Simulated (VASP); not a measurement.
A run of VASP 6.6.1 is set up as follows.

File INCAR:

```
SYSTEM = Ni
ALGO     = Normal         ! electronic algorithm
EDIFF    = 1E-6           ! SCF threshold, eV
ENCUT    = 520            ! plane-wave cutoff, eV
GGA      = CA             ! functional
ISIF     = 2              ! what is computed and relaxed
ISMEAR   = -1             ! smearing method
LASPH    = .True.         ! aspherical terms in the spheres
LCHARG   = .False.        ! write CHGCAR
LREAL    = .False.        ! projectors in reciprocal space
LWAVE    = .False.        ! write WAVECAR
NBANDS   = 11             ! bands
NELM     = 80             ! most SCF steps
PREC     = Accurate       ! precision mode
SIGMA    = 0.1            ! smearing width, eV
```

KPOINTS

```
k-points
0
Gamma
  16 16 16
  0 0 0
```

Contents of POSCAR:

```
Ni
1.0
    0.0000000000      1.7104399105      1.7104399105
    1.7104399105      0.0000000000      1.7104399105
    1.7104399105      1.7104399105      0.0000000000
Ni
1
Direct
    0.0000000000      0.0000000000      0.0000000000
```

Potentials or basis: VASP PAW LDA potentials, release 64 (Ni).

The run is started by

```sh
$ cat potpaw_LDA.64/Ni/POTCAR > POTCAR
$ mpirun -np 1 vasp_std > vasp.out
```

Estimate the pressure.

0.1 GPa.

What does it give for the band gap on the k mesh?

Zero (band 5 reaches 10.32 eV, above the bottom of band 6 at 9.24 eV).

Caveat: the run has no spin polarisation. Spin polarisation is off, so any magnetic state and its effect on volume and gap are missing.

Time and hardware: the LDA single point behind this took 11 s of wall time on one MPI rank of Intel Xeon 6975P-C. The host was shared, so the time is rough.
